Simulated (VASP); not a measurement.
# Al3Fe (P6/mmm) in VASP: single point with PBE

Aim: the single point of Al3Fe with PBE.

All numbers are computed with VASP 6.6.1; they aren't measurements. Logs are shortened: lines on timing, memory, paths and dates and some standing lists are left out, and cuts for length are marked.

## Step 1: The cell of the first run

The structure is hexagonal, space group P6/mmm (No. 191). The conventional cell has a = 3.446 Å, b = 3.446 Å, c = 6.480 Å, α = 90.00°, β = 90.00°, γ = 120.00°. Al (site symmetry 6/mmm) has 2 Al at 1.52 Å within 2.0 Å. Al (site symmetry 6mm) has 1 Al at 1.52 Å and 1 Fe at 1.72 Å within 2.0 Å. Fe (site symmetry 6/mmm) has 2 Al at 1.72 Å within 2.3 Å.

The cell was built from a structure type or drawn by symmetry, and may not be a known phase.

## Step 2: Single point, PBE, collinear spin, ferromagnetic start

Contents of INCAR:

```
SYSTEM = Al3Fe
PREC     = Accurate       ! precision mode
ENCUT    = 520            ! plane-wave cutoff, eV
EDIFF    = 1E-6           ! SCF threshold, eV
ISMEAR   = 0              ! smearing method
SIGMA    = 0.1            ! smearing width, eV
LREAL    = .False.        ! projectors in reciprocal space
LASPH    = .True.         ! aspherical terms in the spheres
NELM     = 150            ! most SCF steps
ALGO     = Normal         ! electronic algorithm
ISIF     = 2              ! what is computed and relaxed
LWAVE    = .False.        ! write WAVECAR
LCHARG   = .False.        ! write CHGCAR
ISPIN    = 2              ! spin polarisation
MAGMOM   = 0 0 0 4        ! initial moments
LORBIT   = 11             ! projections on sites
LMAXMIX  = 4              ! l up to which the mixer works
GGA      = PE             ! functional
NBANDS   = 20             ! bands
```

Contents of KPOINTS:

```
Automatic mesh
0
Gamma
  6 6 4
  0 0 0
```

Contents of POSCAR:

```
Al3Fe
1.0
    3.4462597900      0.0000000000      0.0000000000
   -1.7231299000      2.9845485300      0.0000000000
    0.0000000000      0.0000000000      6.4800892500
Al Fe
3 1
Direct
    0.0000000000      0.0000000000      0.0000000000
    0.0000000000      0.0000000000      0.7651648700
    0.0000000000      0.0000000000      0.2348351300
    0.0000000000      0.0000000000      0.5000000000
```

Potentials or basis: VASP PAW PBE potentials, release 64 (Al, Fe).

Command:

```bash
> cat potpaw_PBE.64/Al/POTCAR potpaw_PBE.64/Fe/POTCAR > POTCAR
> mpirun -np 1 vasp_std > vasp.out
```

OUTCAR:

```text
SYSTEM = Al3Fe
   PREC = Accurate
   ENCUT = 520
   EDIFF = 1E-6
   ISMEAR = 0
   LREAL = .False.
   LASPH = .True.
   NELM = 150
   ISIF = 2
   ISPIN = 2
   LORBIT = 11
   GGA = PE

 ion  position               nearest neighbor table
   1  0.000  0.000  0.000-   2 1.52   3 1.52   4 3.24   4 3.24
   2  0.000  0.000  0.765-   1 1.52   4 1.72   3 3.04
   3  0.000  0.000  0.235-   1 1.52   4 1.72   2 3.04
   4  0.000  0.000  0.500-   2 1.72   3 1.72   1 3.24   1 3.24

 -----------------------------------------------------------------------------
|                                                                             |
|           W    W    AA    RRRRR   N    N  II  N    N   GGGG   !!!           |
|           W    W   A  A   R    R  NN   N  II  NN   N  G    G  !!!           |
|           W    W  A    A  R    R  N N  N  II  N N  N  G       !!!           |
|           W WW W  AAAAAA  RRRRR   N  N N  II  N  N N  G  GGG   !            |
|           WW  WW  A    A  R   R   N   NN  II  N   NN  G    G                |
|           W    W  A    A  R    R  N    N  II  N    N   GGGG   !!!           |
|                                                                             |
|     The distance between some ions is very small. Please check the          |
|     nearest-neighbor list in the OUTCAR file.                               |
|     I HOPE YOU KNOW WHAT YOU ARE DOING!                                     |
|                                                                             |
 -----------------------------------------------------------------------------

  LATTYP: Found a hexagonal cell.
 ALAT       =     3.4462597900
 C/A-ratio  =     1.8803252351

  Lattice vectors:

 A1 = (   3.4462597900,   0.0000000000,   0.0000000000)
 A2 = (  -1.7231299000,   2.9845485300,   0.0000000000)
 A3 = (   0.0000000000,   0.0000000000,   6.4800892500)

Analysis of symmetry for initial positions (statically):
=====================================================================
 Subroutine PRICEL returns:
 Original cell was already a primitive cell.

 Routine SETGRP: Setting up the symmetry group for a
 hexagonal supercell.

 Subroutine GETGRP returns: Found 24 space group operations
 (whereof 24 operations were pure point group operations)
 out of a pool of 24 trial point group operations.

The static configuration has the point symmetry D_6h.

Analysis of symmetry for dynamics (positions and initial velocities):
=====================================================================
 Subroutine PRICEL returns:
 Original cell was already a primitive cell.

 Routine SETGRP: Setting up the symmetry group for a
 hexagonal supercell.

 Subroutine GETGRP returns: Found 24 space group operations
 (whereof 24 operations were pure point group operations)
 out of a pool of 24 trial point group operations.

The dynamic configuration has the point symmetry D_6h.

Analysis of structural, dynamic, and magnetic symmetry:
=====================================================================
 Subroutine PRICEL returns:
 Original cell was already a primitive cell.

 Routine SETGRP: Setting up the symmetry group for a
 hexagonal supercell.

 Subroutine GETGRP returns: Found 24 space group operations
 (whereof 24 operations were pure point group operations)
 out of a pool of 24 trial point group operations.

The overall configuration has the point symmetry D_6h.

 Subroutine INISYM returns: Found 24 space group operations
 (whereof 24 operations are pure point group operations),
 and found     1 'primitive' translations

----------------------------------------------------------------------------------------

                                     Primitive cell

  volume of cell :      66.6511

  direct lattice vectors                    reciprocal lattice vectors
     3.446259790  0.000000000  0.000000000     0.290169651  0.167529526  0.000000000
    -1.723129900  2.984548530  0.000000000     0.000000000  0.335059052  0.000000000
     0.000000000  0.000000000  6.480089250     0.000000000  0.000000000  0.154318862

  length of vectors
     3.446259790  3.446259796  6.480089250     0.335059052  0.335059052  0.154318862

  position of ions in fractional coordinates (direct lattice)
     0.000000000  0.000000000  0.000000000
     0.000000000  0.000000000  0.765164870
     0.000000000  0.000000000  0.234835130
     0.000000000  0.000000000  0.500000000

  ion indices of the primitive-cell ions
   primitive index   ion index
                 1           1
                 2           2
                 3           3
                 4           4

----------------------------------------------------------------------------------------

 KPOINTS: Automatic mesh

Automatic generation of k-mesh.
 Grid dimensions read from file:
 generate k-points for:    6    6    4

 Generating k-lattice:

  Cartesian coordinates                     Fractional coordinates (reciprocal lattice)
     0.048361608  0.027921588  0.000000000     0.166666667  0.000000000  0.000000000
     0.000000000  0.055843175  0.000000000     0.000000000  0.166666667  0.000000000
     0.000000000  0.000000000  0.038579716     0.000000000  0.000000000  0.250000000

  Length of vectors
     0.055843175  0.055843175  0.038579716

  Shift w.r.t. Gamma in fractional coordinates (k-lattice)
     0.000000000  0.000000000  0.000000000

 Subroutine IBZKPT returns following result:
 ===========================================

 Found     21 irreducible k-points:

 Following reciprocal coordinates:
            Coordinates               Weight
  0.000000  0.000000  0.000000      1.000000
  0.166667  0.000000  0.000000      6.000000
  0.333333  0.000000  0.000000      6.000000
  0.500000  0.000000  0.000000      3.000000
  0.166667  0.166667  0.000000      6.000000
  0.333333  0.166667  0.000000     12.000000
[... 13 lines left out ...]
  0.333333  0.166667  0.500000     12.000000
  0.333333  0.333333  0.500000      2.000000
   k-points           NKPTS =     21   k-points in BZ     NKDIM =     21   number of bands    NBANDS=     20
   number of dos      NEDOS =    301   number of ions     NIONS =      4
   total plane-waves  NPLWV =  37632
   dimension x,y,z NGX =    28 NGY =   28 NGZ =   48
   dimension x,y,z NGXF=    56 NGYF=   56 NGZF=   96
   ions per type =               3   1
   NGX,Y,Z   is equivalent  to a cutoff of  13.51, 13.51, 12.31 a.u.
   NGXF,Y,Z  is equivalent  to a cutoff of  27.01, 27.01, 24.63 a.u.
 SYSTEM =  Al3Fe
   PREC   = accura    normal or accurate (medium, high low for compatibility)
   ISTART =      0    job   : 0-new  1-cont  2-samecut
   ICHARG =      2    charge: 1-file 2-atom 10-const
   ISPIN  =      2    spin polarized calculation?
   LNONCOLLINEAR =      F non collinear calculations
   LSORBIT =      F    spin-orbit coupling
   LASPH  =      T    aspherical Exc in radial PAW
   ENCUT  =  520.0 eV  38.22 Ry    6.18 a.u.   6.41  6.41 12.05*2*pi/ulx,y,z
   NELM   =    150;   NELMIN=  2; NELMDL= -5     # of ELM steps
   EDIFF  = 0.1E-05   stopping-criterion for ELM
   LREAL  =      F    real-space projection
   EDIFFG = 0.1E-04   stopping-criterion for IOM
   NSW    =      0    number of steps for IOM
   IBRION =     -1    ionic relax: 0-MD 1-quasi-New 2-CG
   NFREE  =      0    steps in history (QN), initial steepest desc. (CG)
   ISIF   =      2    stress and relaxation
   ISYM   =      2    0-nonsym 1-usesym 2-fastsym
   POTIM  = 0.5000    time-step for ionic-motion
   TEBEG  =    0.0;   TEEND  =   0.0 temperature during run
   PSTRESS=    0.0 pullay stress
   NELECT =      17.0000    total number of electrons
   NUPDOWN=      -1.0000    fix difference up-down
   EMIN   =  10.00;   EMAX   =-10.00  energy-range for DOS
   EFERMI =   0.00;   METHOD = LEGACY
   ISMEAR =     0;   SIGMA  =   0.10  broadening in eV -4-tet -1-fermi 0-gaus
   EFERMI_NEDOS =   21; number of points for ismear=-14 and -15
   IALGO  =     38    algorithm
   IMIX   =      4    mixing-type and parameters
     AMIX     =   0.40;   BMIX     =  1.00
     AMIX_MAG =   1.60;   BMIX_MAG =  1.00
  volume/ion in A,a.u.               =      16.66       112.45
  Fermi-wavevector in a.u.,A,eV,Ry     =   1.038218  1.961948 14.665676  1.077897
  Thomas-Fermi vector in A             =   2.172692
   LORBIT       =     11    0 simple, 1 ext, 2 COOP (PROOUT), +10 PAW based schemes
   GGA     = PE    functional components
   LHFCALC =     F    Hartree Fock is set to
   AEXX    =    0.0000 exact exchange contribution
   IVDW    =     0    specifies the selected vdW correction
   LEPSILON=     F    determine dielectric tensor
   LRPA    =     F    only Hartree local field effects (RPA)
 spin polarized calculation
 Gauss-broadening in eV      SIGMA  =   0.10
  energy-cutoff  :      520.00
  volume of cell :       66.65
 maximum number of plane-waves:      1813
 NGX is ok and might be reduce to    28
   NGX = 13   NGY = 13   NGZ = 25

 number of electron      17.0000000 magnetization       1.4178174

 Free energy of the ion-electron system (eV)
  ---------------------------------------------------
  ext. energy  EPLUGINS =         0.00000000
  ---------------------------------------------------
  free energy    TOTEN  =        11.92503861 eV

  energy without entropy =       11.93226054  energy(sigma->0) =       11.92864957

 E-fermi :   5.7399     XC(G=0):  -9.9875

 val. band max:        5.7206760980   @ k =   0.5000   0.0000   0.0000
 cond. band min:       5.7808487765   @ k =   0.3333   0.0000   0.5000
 fundamental gap:      0.0601726785
 Fermi energy:         5.7398932332

 spin component 1

 k-point     1 :       0.0000    0.0000    0.0000
  band No.  band energies     occupation
      1      -4.1436      1.00000
      2      -0.3337      1.00000
      3       0.9633      1.00000
      4       3.0885      1.00000
      5       3.7136      1.00000
      6       3.7136      1.00000
[... 12 lines left out ...]
     19      14.2307      0.00000
     20      16.0979      0.00000
[... 438 lines left out ...]
 k-point    21 :       0.3333    0.3333    0.5000
  band No.  band energies     occupation
      1      -0.4565      1.00000
      2       1.1645      1.00000
      3       1.9886      1.00000
      4       1.9886      1.00000
      5       3.5742      1.00000
      6       3.5742      1.00000
[... 12 lines left out ...]
     19      15.7635      0.00000
     20      18.6021      0.00000
 Fermi energy:         5.7398932332

 spin component 2

 k-point     1 :       0.0000    0.0000    0.0000
  band No.  band energies     occupation
      1      -4.1777      1.00000
      2      -0.4209      1.00000
      3       1.0887      1.00000
      4       4.1009      1.00000
      5       4.5435      1.00000
      6       4.5435      1.00000
[... 12 lines left out ...]
     19      14.3851      0.00000
     20      15.9751      0.00000
[... 438 lines left out ...]
 k-point    21 :       0.3333    0.3333    0.5000
  band No.  band energies     occupation
      1      -0.4832      1.00000
      2       1.4408      1.00000
      3       2.0759      1.00000
      4       2.0759      1.00000
      5       4.0995      1.00000
      6       4.0995      1.00000
[... 12 lines left out ...]
     19      15.7227      0.00000
     20      18.5996      0.00000

------------------------ aborting loop because EDIFF is reached ----------------------------------------

  FORCE on cell =-STRESS in cart. coord.  units (eV):
  Direction    XX          YY          ZZ          XY          YZ          ZX
  --------------------------------------------------------------------------------------
  -------------------------------------------------------------------------------------
  Total       -7.2064878     -7.2064878    146.4898441      0.0000000      0.0000000      0.0000000
  in kB     -173.2313917   -173.2313922   3521.3602205      0.0000003      0.0000000      0.0000000
  external PRESSURE =    1058.2991455 kB  Pullay stress =       0.0000000 kB

 VOLUME and BASIS-vectors are now :
 -----------------------------------------------------------------------------
  energy-cutoff  :      520.00
  volume of cell :       66.65
      direct lattice vectors                 reciprocal lattice vectors
     3.446259790  0.000000000  0.000000000     0.290169651  0.167529526  0.000000000
    -1.723129900  2.984548530  0.000000000     0.000000000  0.335059052  0.000000000
     0.000000000  0.000000000  6.480089250     0.000000000  0.000000000  0.154318862

 POSITION                                       TOTAL-FORCE (eV/Angst)
 -----------------------------------------------------------------------------------
      0.00000      0.00000      0.00000        -0.000000     -0.000000     -0.000000
      0.00000      0.00000      4.95834         0.000000     -0.000000    -21.281893
      0.00000      0.00000      1.52175         0.000000      0.000000     21.281893
      0.00000      0.00000      3.24004        -0.000000     -0.000000     -0.000000
 -----------------------------------------------------------------------------------
    total drift:                               -0.000000      0.000000      0.000000

  FREE ENERGIE OF THE ION-ELECTRON SYSTEM (eV)
  ---------------------------------------------------
  free  energy   TOTEN  =        11.9250386130 eV

  energy  without entropy=       11.9322605369  energy(sigma->0) =       11.92864957

 total charge

# of ion       s       p       d       tot
------------------------------------------
    1        0.727   0.714   0.000   1.441
    2        0.691   0.559   0.000   1.250
    3        0.691   0.559   0.000   1.250
    4        0.511   0.293   7.017   7.821
--------------------------------------------------
tot          2.621   2.125   7.017  11.763

 magnetization (x)

# of ion       s       p       d       tot
------------------------------------------
    1       -0.004   0.002   0.000  -0.001
    2       -0.004  -0.018   0.000  -0.022
    3       -0.004  -0.018   0.000  -0.022
    4        0.000  -0.002   1.542   1.540
--------------------------------------------------
tot         -0.012  -0.036   1.542   1.494
```

Run time: 48 s. Hardware: 1 thread of AMD EPYC 7R13 (Zen 3), shared host; peak memory 0.2 GiB.

What came out:

* Free energy: 11.9250 eV
* Pressure: 105.8 GPa
* Largest force: 21.282 eV/Å
* Net moment: 1.42 μB per cell
* Site moments: Al -0.00, -0.02 (each value once); Fe +1.54 μB
* Valence electrons inside the program's atomic spheres: Al 1.44, 1.25 (each value once); Fe 7.82

Forces on the atoms (eV/Å):
```
Al    0.000   0.000   0.000
Al    0.000   0.000 -21.282
Al    0.000   0.000  21.282
Fe    0.000   0.000   0.000
```

Caveat: atoms lie so close that the PAW spheres overlap strongly, which falsifies energies and pressures; the cell stands under pressure; forces of over 1 eV/Å act on the atoms, so gaps and moduli don't describe the material at rest.
